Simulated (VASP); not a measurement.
# Re (P6_3/mmc) in VASP: a series of runs, part 2 of 2

VASP 6.6.1.

## 4. Relaxation of cell and atoms, LDA

This run uses another cell than the first one, of 14.71 Å³/atom.

File INCAR:

```
SYSTEM = Re
  PREC = Accurate
  ENCUT = 600
  EDIFF = 1E-6
  ISMEAR = -1
  SIGMA = 0.05
  LREAL = .FALSE.
  LASPH = .TRUE.
  NELM = 60
  ALGO = Normal
  ISIF = 3
  LWAVE = .FALSE.
  LCHARG = .FALSE.
  IBRION = 2
  NSW = 80
  EDIFFG = -0.01
```

File KPOINTS:

```
Automatic mesh
0
G
  11 11 6
  0 0 0
```

File POSCAR:

```
Re
1.0
    2.7608000000      0.0000000000      0.0000000000
   -1.3804000000      2.3909229348      0.0000000000
    0.0000000000      0.0000000000      4.4582000000
Re
2
Direct
    0.6666666667      0.3333333333      0.7500000000
    0.3333333333      0.6666666667      0.2500000000
```

Potentials or basis: VASP PAW LDA potentials, release 64 (Re).

The run is started by

```sh
cat potpaw_LDA.64/Re/POTCAR > POTCAR
mpirun -np 1 vasp_std > vasp.out
```

OUTCAR:

```text
SYSTEM = Re
   PREC = Accurate
   ENCUT = 600
   EDIFF = 1E-6
   ISMEAR = -1
   LREAL = .FALSE.
   LASPH = .TRUE.
   NELM = 60
   ISIF = 3
   IBRION = 2
   NSW = 80
   EDIFFG = -0.01

 ion  position               nearest neighbor table
   1  0.667  0.333  0.750-   2 2.74   2 2.74   2 2.74   2 2.74   2 2.74   2 2.74
   2  0.333  0.667  0.250-   1 2.74   1 2.74   1 2.74   1 2.74   1 2.74   1 2.74

  LATTYP: Found a hexagonal cell.
 ALAT       =     2.7608000000
 C/A-ratio  =     1.6148217908

  Lattice vectors:

 A1 = (   2.7608000000,   0.0000000000,   0.0000000000)
 A2 = (  -1.3804000000,   2.3909229348,   0.0000000000)
 A3 = (   0.0000000000,   0.0000000000,   4.4582000000)

Analysis of symmetry for initial positions (statically):
=====================================================================
 Subroutine PRICEL returns:
 Original cell was already a primitive cell.

 Routine SETGRP: Setting up the symmetry group for a
 hexagonal supercell.

 Subroutine GETGRP returns: Found 24 space group operations
 (whereof 12 operations were pure point group operations)
 out of a pool of 24 trial point group operations.

The static configuration has the point symmetry D_3d.
 The point group associated with its full space group is D_6h.
[... 272 lines left out ...]

 number of electron      14.0000000 magnetization

------------------------ aborting loop because EDIFF is reached ----------------------------------------
[... 67 lines left out ...]
--------------------------------------- Ionic step       12  -------------------------------------------

 number of electron      14.0000000 magnetization

 Free energy of the ion-electron system (eV)
  ---------------------------------------------------
  ext. energy  EPLUGINS =         0.00000000
  ---------------------------------------------------
  free energy    TOTEN  =       -27.53358138 eV

  energy without entropy =      -27.52101321  energy(sigma->0) =      -27.52729730

 E-fermi :   8.1525     XC(G=0): -13.9634

 val. band max:        8.0961603778   @ k =   0.1818  -0.0000   0.1667
 cond. band min:       8.1594118499   @ k =   0.3636  -0.0000   0.3333
 fundamental gap:      0.0632514721
 Fermi energy:         8.1525248229

 k-point     1 :       0.0000    0.0000    0.0000
  band No.  band energies     occupation
      1      -1.8139      2.00000
      2       1.3597      2.00000
      3       6.4681      2.00000
      4       6.4681      2.00000
      5       6.4883      2.00000
      6       7.3387      2.00000
      7       7.3387      2.00000
      8       8.2872      0.12662
      9       8.2872      0.12662
     10       8.9430      0.00000
     11      11.5879      0.00000
[... 309 lines left out ...]
 k-point    24 :       0.1818    0.0909    0.1667
  band No.  band energies     occupation
      1       0.5538      2.00000
      2       3.1044      2.00000
      3       4.5000      2.00000
      4       4.8145      2.00000
      5       6.1056      2.00000
      6       6.8261      2.00000
      7       7.4572      2.00000
      8       8.4215      0.00919
      9       9.1567      0.00000
     10       9.5607      0.00000
     11      12.0173      0.00000

 [... further k-points ...]
[... 5 lines left out ...]
  --------------------------------------------------------------------------------------
  -------------------------------------------------------------------------------------
  Total        0.0005337      0.0005337      0.0062361     -0.0000000     -0.0000000      0.0000000
  in kB        0.0297199      0.0297199      0.3472668     -0.0000000     -0.0000000      0.0000000
  external PRESSURE =       0.1355688 kB  Pullay stress =       0.0000000 kB
[... 17 lines left out ...]
  FREE ENERGIE OF THE ION-ELECTRON SYSTEM (eV)
  ---------------------------------------------------
  free  energy   TOTEN  =       -27.5335813842 eV

  energy  without entropy=      -27.5210132074  energy(sigma->0) =      -27.52729730

 reached required accuracy - stopping structural energy minimisation
```

It took 80 s on 1 thread of Intel Xeon Platinum 8488C (Sapphire Rapids), shared host; peak memory 0.16 GiB.

What came out:

```yaml
Free_energy: -27.5336 eV
Relaxed_volume: 14.39 Å³/atom
Relaxed_cell: a = 2.741 Å, b = 2.741 Å, c = 4.421 Å, α = 90.00°, β = 90.00°, γ = 120.00°
Space_group_after_relaxing_to_0.1_Å: P6_3/mmc (No. 194)
Energy_gained_by_relaxing: 9.2 meV/atom
Ionic_steps: 12
Pressure_after_relaxing: 0.0 GPa
Band_gap_on_the_k_mesh: zero (bands 7 and 8 overlap by 3.32 eV)
```

The path:
```
step  energy change (eV)  largest force (eV/Å)  pressure (GPa)  volume (Å³)
   1              0.0000                0.0000           -8.81        29.43
   2              0.3560                0.0000           49.23        26.12
   3             -0.0184                0.0000           -0.41        28.80
   4             -0.0184                0.0000           -0.07        28.78
   5             -0.0184                0.0000            0.12        28.76
   6             -0.0184                0.0000           -0.42        28.80
   7             -0.0184                0.0000           -0.08        28.78
   8             -0.0184                0.0000           -0.05        28.78
   9             -0.0184                0.0000           -0.08        28.78
  10             -0.0184                0.0000           -0.06        28.78
  11             -0.0184                0.0000            0.08        28.77
  12             -0.0184                0.0000            0.01        28.77
```

Final structure:
```yaml
crystal:
  lattice:
    - [2.74117, 0.00000, 0.00000]
    - [-1.37058, 2.37392, 0.00000]
    - [0.00000, 0.00000, 4.42141]
  atoms:
    - { symbol: Re, position: [0.66667, 0.33333, 0.75000] }
    - { symbol: Re, position: [0.33333, 0.66667, 0.25000] }
```

Caveat: spin-orbit coupling is left out, which moves the levels of the heavy elements.

## 5. Single point, PBE

This run uses another cell than the first one, of 14.71 Å³/atom.

File INCAR:

```
PREC     = Accurate       # precision mode
ENCUT    = 600            # plane-wave cutoff, eV
EDIFF    = 1E-6           # SCF threshold, eV
ISMEAR   = 0              # smearing method
SIGMA    = 0.015          # smearing width, eV
LREAL    = F              # projectors in reciprocal space
LASPH    = T              # aspherical terms in the spheres
NELM     = 120            # most SCF steps
ALGO     = Normal         # electronic algorithm
ISIF     = 2              # what is computed and relaxed
LWAVE    = F              # write WAVECAR
LCHARG   = T              # write CHGCAR
GGA      = PE             # functional
LELF     = T              # ELF
LVHAR    = T            
NBANDS   = 14             # bands
GGA_COMPAT= F
```

File KPOINTS:

```
regular mesh
0
Gamma
  11 11 6
```

POSCAR is that of step 4.

Potentials or basis: VASP PAW PBE potentials, release 64 (Re).

The run is started by

```sh
cat potpaw_PBE.64/Re/POTCAR > POTCAR
mpirun -np 1 vasp_std > vasp.out
```

Run time: 25 s. Hardware: 1 thread of AMD EPYC 7R13 (Zen 3), shared host; peak memory 0.14 GiB.

The run converged. Its results:

```
Free energy            : -24.8424 eV
Pressure               : 5.5 GPa
Band gap on the k mesh : zero (bands 7 and 8 overlap by 3.05 eV)
```

Stress tensor (GPa, compression positive):
```
5.87 0.00 0.00
0.00 5.87 0.00
0.00 0.00 4.89
```

Levels at points of the mesh, in eV from the Fermi level:
| k point | band 5 | band 6 | band 7 | band 8 | band 9 | band 10 |
| --- | --- | --- | --- | --- | --- | --- |
| (0.00, 0.00, 0.00) | -1.61 | -0.78 | -0.78 | 0.15 | 0.15 | 0.58 |
| (0.00, 0.00, 0.50) | -1.74 | -1.74 | -1.74 | -1.74 | 2.51 | 2.51 |

Caveat: the cell stands under pressure; spin-orbit coupling is left out, which moves the levels of the heavy elements.

## 6. Single point, PBE

This run uses another cell than the first one, of 14.71 Å³/atom.

File INCAR:

```
PREC = Accurate ; ENCUT = 600
EDIFF = 1E-6 ; ISMEAR = 0
SIGMA = 0.022 ; LREAL = False
LASPH = True ; NELM = 120
ALGO = Normal ; ISIF = 2
LWAVE = False ; LCHARG = False
GGA = PE ; NBANDS = 14
GGA_COMPAT = False
```

File KPOINTS:

```
Automatic mesh
0
Gamma
  11 11 6
```

POSCAR is that of step 5.

Potentials or basis: VASP PAW PBE potentials, release 64 (Re).

The run is started by

```sh
cat potpaw_PBE.64/Re/POTCAR > POTCAR
mpirun -np 1 vasp_std > vasp.out
```

Wall time 24 s (1 thread of AMD EPYC 7R13 (Zen 3), shared host); peak memory 0.14 GiB.

It converged, with:

| Item | Value |
| --- | --- |
| Free energy | -24.8424 eV |
| Pressure | 5.5 GPa |
| Band gap on the k mesh | zero (bands 7 and 8 overlap by 3.05 eV) |

Stress tensor (GPa, compression positive):
```
5.87 0.00 0.00
0.00 5.87 0.00
0.00 0.00 4.90
```

Levels at points of the mesh, in eV from the Fermi level:
```
           k point  band 3  band 4  band 5  band 6  band 7  band 8  band 9  band 10  band 11  band 12
(0.00, 0.00, 0.00)   -1.61   -1.61   -1.61   -0.77   -0.77    0.16    0.16     0.59     3.34     3.34
(0.00, 0.00, 0.50)   -2.41   -2.41   -1.74   -1.74   -1.74   -1.74    2.52     2.52     2.52     2.52
```

Caveat: the cell stands under pressure; spin-orbit coupling is left out, which moves the levels of the heavy elements.

## 7. Summary

```tsv
task	level	potentials or basis	cell	cutoff (eV)	smearing	gap on the mesh (eV)	pressure (GPa)
single point	LDA	VASP PAW LDA potentials, release 64 (Re)	a = 2.737, b = 2.737, c = 4.417 Å, angles 90.0, 90.0, 120.0°, 2 atoms	520	fermi-dirac 0.05 eV	none	1.5
single point	BLYP+D4	VASP PAW PBE potentials, release 64 (Re)	a = 2.776, b = 2.776, c = 4.473 Å, angles 90.0, 90.0, 120.0°, 2 atoms	520	fermi-dirac 0.05 eV	none	2.2
relaxation of cell and atoms	LDA	VASP PAW LDA potentials, release 64 (Re)	relaxed from a = 2.761, b = 2.761, c = 4.458 Å, angles 90.0, 90.0, 120.0°, 2 atoms	600	fermi-dirac 0.05 eV	none	0.0
single point	PBE	VASP PAW PBE potentials, release 64 (Re)	a = 2.761, b = 2.761, c = 4.458 Å, angles 90.0, 90.0, 120.0°, 2 atoms	600	gaussian 0.015 eV	none	5.5
single point	PBE	VASP PAW PBE potentials, release 64 (Re)	a = 2.761, b = 2.761, c = 4.458 Å, angles 90.0, 90.0, 120.0°, 2 atoms	600	gaussian 0.022 eV	none	5.5
```

Alike in all rows: no spin polarisation; k mesh 11 × 11 × 6.

Caveats: spin-orbit coupling is left out, which moves the levels of the heavy elements; the cell stands under pressure (at least some runs); the dispersion term is far too large for a dense solid, which distorts pressure and volume (at least some runs); the PAW data sets were made with another functional, which shifts forces and pressure a little (at least some runs).

Absolute energies hang on the potentials; compare differences alone.

The gap in the log of VASP goes by the Fermi energy; the results here count the filled bands.